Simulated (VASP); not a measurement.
# W12S23F (a cell with a defect) in VASP: settings compared, part 3 of 3

VASP 6.6.1. Earlier steps stand in the parts before.

## (4) Electric field gradients, r2SCAN

The input, POSCAR:

```
W12S23F
1.0
    6.3600000000      0.0000000000      0.0000000000
   -4.7700000000      8.2618823520      0.0000000000
    0.0000000000      0.0000000000     12.5000000000
W F S
12 1 23
Direct
    0.1667973185      0.2223826587      0.2496574932
    0.1667914646      0.5556023408      0.2498723528
    0.1667880698      0.8890781101      0.2499574014
    0.6667079209      0.2222806746      0.2498510359
    0.6666384461      0.5556177753      0.2498232912
    0.6668724698      0.8891150446      0.2499570056
    0.3335712216      0.1105357319      0.7496085624
    0.3334264892      0.4446645147      0.7507339504
    0.3334191099      0.7779653251      0.7463338480
    0.8323034426      0.1107800259      0.7495609070
    0.8315774091      0.4420136709      0.7497809099
    0.8350625462      0.7799657218      0.7478395234
    0.1669860554      0.2225322835      0.6483629168
    0.1649226973      0.5513258612      0.6233483610
    0.1670920199      0.8917780900      0.6218835846
    0.6657593638      0.2213819419      0.6233156158
    0.6634709116      0.5530404908      0.6240513883
    0.6708393532      0.8920905167      0.6218599000
    0.3334189501      0.1111082293      0.1243638620
    0.3334714896      0.4446550929      0.1242851608
    0.3334934787      0.7779558031      0.1245596513
    0.8332656788      0.1111316982      0.1243627626
    0.8334291613      0.4445311346      0.1243688211
    0.8334880981      0.7779964784      0.1244659160
    0.1660005647      0.2213298847      0.8739200645
    0.1702880411      0.5572940916      0.8744842746
    0.1701680070      0.8899261709      0.8737743555
    0.6626336150      0.2169685084      0.8753665479
    0.6657124477      0.5573672840      0.8746893866
    0.6650212287      0.8901922025      0.8736969194
    0.3332555856      0.1114918628      0.3753037313
    0.3331805945      0.4441952721      0.3752652610
    0.3334370907      0.7778712057      0.3753790025
    0.8340147629      0.1115250982      0.3753032858
    0.8333554116      0.4444975493      0.3752760236
    0.8333394844      0.7778116547      0.3753369257
```

The input, INCAR.step1:

```
PREC     = Accurate       # precision mode
ENCUT    = 520            # plane-wave cutoff, eV
ISMEAR   = -1             # smearing method
SIGMA    = 0.01           # smearing width, eV
LREAL    = Auto         
LASPH    = True           # aspherical terms in the spheres
NELM     = 100            # most SCF steps
NELECT   = 312.0        
NBANDS   = 180            # bands
GGA      = PE             # functional
ALGO     = Normal         # electronic algorithm
EDIFF    = 1E-4           # SCF threshold, eV
LWAVE    = True           # write WAVECAR
LCHARG   = False          # write CHGCAR
LUSENCCL = False
```

The input, INCAR.step2:

```
PREC     = Accurate       # precision mode
ENCUT    = 520            # plane-wave cutoff, eV
EDIFF    = 1E-8           # SCF threshold, eV
ISMEAR   = -1             # smearing method
SIGMA    = 0.01           # smearing width, eV
LREAL    = Auto         
LASPH    = True           # aspherical terms in the spheres
NELM     = 100            # most SCF steps
ALGO     = Normal         # electronic algorithm
ISIF     = 2              # what is computed and relaxed
LWAVE    = False          # write WAVECAR
LCHARG   = False          # write CHGCAR
METAGGA  = R2SCAN         # meta-GGA
LMIXTAU  = True         
LEFG     = True         
NELECT   = 312.0        
NBANDS   = 180            # bands
ISTART   = 1            
LUSENCCL = False
```

The input, KPOINTS:

```
Automatic mesh
0
Gamma
  4 3 2
```

Potentials or basis: VASP PAW PBE potentials, release 64 (W_sv, F, S).

On the command line:

```bash
cat potpaw_PBE.64/W_sv/POTCAR potpaw_PBE.64/F/POTCAR potpaw_PBE.64/S/POTCAR > POTCAR
cp INCAR.step1 INCAR
mpirun -np 1 vasp_std > vasp.out
cp INCAR.step2 INCAR
mpirun -np 1 vasp_std > vasp.out
```

OUTCAR:

```text
PREC = Accurate
   ENCUT = 520
   EDIFF = 1E-8
   ISMEAR = -1
   LREAL = Auto
   LASPH = True
   NELM = 100
   ISIF = 2
   METAGGA = R2SCAN
   NELECT = 312.0
   ISTART = 1

 ion  position               nearest neighbor table
   1  0.167  0.222  0.250-  32 2.41  34 2.41  31 2.41  19 2.41  22 2.41  20 2.41   2 3.18   5 3.18
                             6 3.18   3 3.18   4 3.18   4 3.18
   2  0.167  0.556  0.250-  21 2.41  35 2.41  20 2.41  32 2.41  23 2.42  33 2.42   1 3.18   5 3.18
                             4 3.18   5 3.18   6 3.18   3 3.18
   3  0.167  0.889  0.250-  21 2.41  36 2.41  19 2.41  24 2.41  33 2.41  31 2.41   4 3.18   6 3.18
                             1 3.18   6 3.18   5 3.18   2 3.18
   4  0.667  0.222  0.250-  35 2.41  22 2.41  19 2.41  23 2.41  34 2.41  31 2.42   6 3.18   3 3.18
                             1 3.18   1 3.18   2 3.18   5 3.18
   5  0.667  0.556  0.250-  20 2.41  24 2.41  35 2.41  36 2.41  23 2.41  32 2.41   2 3.18   1 3.18
                             4 3.18   6 3.18   2 3.18   3 3.18
   6  0.667  0.889  0.250-  21 2.41  36 2.41  22 2.41  24 2.41  33 2.41  34 2.41   4 3.18   1 3.18
[... 2793 lines left out ...]
 ion       V_xx      V_yy      V_zz     asymmetry (V_yy - V_xx)/ V_zz
----------------------------------------------------------------------
   1      75.274    74.330  -149.604       0.006
   2      74.448    73.872  -148.320       0.004
   3      74.298    74.159  -148.457       0.001
   4      74.262    73.964  -148.226       0.002
   5      74.250    73.771  -148.020       0.003
   6      74.217    74.125  -148.343       0.001
[... 28 lines left out ...]
  35      21.642    21.254   -42.896       0.009
  36      21.873    21.344   -43.217       0.012
----------------------------------------------------------------------

           NMR quadrupolar parameters

 Cq : quadrupolar parameter    Cq=e*Q*V_zz/h
 eta: asymmetry parameters     (V_yy - V_xx)/ V_zz
 Q  : nuclear electric quadrupole moment in mb (millibarn)
----------------------------------------------------------------------
 ion       Cq(MHz)       eta       Q (mb)
----------------------------------------------------------------------
   1      -0.362       0.006       1.000
   2      -0.359       0.004       1.000
   3      -0.359       0.001       1.000
   4      -0.358       0.002       1.000
   5      -0.358       0.003       1.000
   6      -0.359       0.001       1.000
[... 28 lines left out ...]
  35      -0.104       0.009       1.000
  36      -0.104       0.012       1.000
----------------------------------------------------------------------
```

OSZICAR.step1:

```text
N       E                     dE             d eps       ncg     rms          rms(c)
DAV:   1     0.361235075670E+04    0.36124E+04   -0.16763E+05  5512   0.174E+03
DAV:   2     0.249949324685E+02   -0.35874E+04   -0.34961E+04  5768   0.487E+02
DAV:   3    -0.293571691285E+03   -0.31857E+03   -0.31253E+03  6048   0.134E+02
DAV:   4    -0.306471819866E+03   -0.12900E+02   -0.12808E+02  5896   0.265E+01
DAV:   5    -0.306981726636E+03   -0.50991E+00   -0.50850E+00  6776   0.504E+00    0.896E+01
DAV:   6    -0.291093134935E+03    0.15889E+02   -0.10072E+02  6144   0.246E+01    0.417E+01
DAV:   7    -0.289555494795E+03    0.15376E+01   -0.24907E+01  5840   0.106E+01    0.149E+01
DAV:   8    -0.288948672037E+03    0.60682E+00   -0.32875E+00  6056   0.539E+00    0.469E+00
DAV:   9    -0.288929281642E+03    0.19390E-01   -0.72332E-01  6488   0.203E+00    0.234E+00
DAV:  10    -0.288920275112E+03    0.90065E-02   -0.88120E-02  6432   0.960E-01    0.121E+00
DAV:  11    -0.288915952106E+03    0.43230E-02   -0.48424E-02  6520   0.648E-01    0.437E-01
DAV:  12    -0.288915144545E+03    0.80756E-03   -0.70676E-03  6512   0.279E-01    0.149E-01
DAV:  13    -0.288915106277E+03    0.38268E-04   -0.11828E-03  5472   0.119E-01    0.103E-01
DAV:  14    -0.288915088281E+03    0.17996E-04   -0.44291E-04  5120   0.913E-02
   1 F= -.28891509E+03 E0= -.28891509E+03  d E =-.232829E-09
```

Wall time 20 min (1 × NVIDIA H100 80GB with 1 thread of AMD EPYC 7R13 (Zen 3), shared host); peak memory 2.3 GiB.

Results:

* Free energy: -843.4623 eV
* Largest force: 0.272 eV/Å
* Largest electric field gradient by atom: W -149.6, -148.3, -148.5, -148.2, -148.0, +228.2, +223.7, -143.0, +228.9, -154.1, -151.0 (each value once); F -39.6; S -44.5, -42.9, -40.4, -46.6, -42.8, -43.6, -43.7, -44.2, -43.2, -48.5, -53.8, -53.1, -58.1, -53.9, -52.3, -44.4, -44.6, -43.5 (each value once) V/Å²

Forces on the atoms (eV/Å):
```
W    0.000  0.000 -0.002
W    0.000  0.000  0.006
W    0.000 -0.001  0.005
W    0.000  0.002  0.006
W    0.000  0.001  0.006
W    0.000 -0.002  0.006
W    0.068 -0.035  0.064
W   -0.001  0.064  0.055
W    0.004  0.008  0.025
W   -0.067 -0.035  0.063
W    0.001 -0.013 -0.051
W   -0.004  0.003 -0.012
F   -0.001 -0.007  0.163
S    0.005 -0.024  0.223
S   -0.025  0.018  0.231
S    0.000  0.027  0.226
S   -0.005 -0.032  0.221
S    0.024  0.018  0.228
S   -0.001  0.000  0.227
S   -0.001  0.000  0.222
S    0.000  0.001  0.226
S    0.001  0.000  0.227
S    0.000  0.001  0.226
S    0.000  0.001  0.226
S   -0.001  0.005 -0.272
S    0.004 -0.021 -0.235
S   -0.011  0.012 -0.243
S    0.001  0.005 -0.241
S   -0.003 -0.015 -0.228
S    0.012  0.016 -0.241
S   -0.004  0.003 -0.224
S    0.000 -0.004 -0.225
S    0.000  0.000 -0.227
S    0.004  0.002 -0.224
S   -0.001  0.000 -0.230
S    0.000  0.000 -0.228
```

Electric field gradients, principal values (V/Å²):
```
atom    least    middle  greatest (by size)
 1 W   74.330    75.274            -149.604
 2 W   73.872    74.448            -148.320
 3 W   74.159    74.298            -148.457
 4 W   73.964    74.262            -148.226
 5 W   73.771    74.250            -148.020
 6 W   74.125    74.217            -148.343
 7 W  -19.809  -208.410             228.219
 8 W   -8.451  -215.271             223.722
 9 W   64.459    78.519            -142.977
10 W  -20.271  -208.619             228.890
11 W   76.449    77.662            -154.111
12 W   68.705    82.333            -151.037
13 F   19.146    20.504             -39.650
14 S   15.266    29.194             -44.460
15 S   16.094    26.820             -42.914
16 S   12.019    28.417             -40.436
17 S   17.332    29.221             -46.553
18 S   16.337    26.437             -42.774
19 S   21.730    21.869             -43.599
20 S   21.660    22.040             -43.700
21 S   21.954    22.208             -44.162
22 S   21.715    21.851             -43.565
23 S   21.559    21.689             -43.248
24 S   21.792    21.919             -43.710
25 S   23.487    25.019             -48.506
26 S   16.903    36.920             -53.823
27 S   16.260    36.809             -53.068
28 S   19.257    38.802             -58.060
29 S   16.104    37.789             -53.893
30 S   15.629    36.701             -52.330
31 S   21.979    22.405             -44.384
32 S   22.009    22.555             -44.564
33 S   21.724    21.795             -43.519
34 S   21.979    22.398             -44.376
35 S   21.254    21.642             -42.896
36 S   21.344    21.873             -43.217
```

Caveat: the cell carries a net charge on a neutralising background, which shifts energy and pressure; without QUAD_EFG the Cq values of the log hold for a quadrupole moment of 1 mb, not for the nuclei; the PAW data sets were made with another functional, which shifts forces and pressure a little.
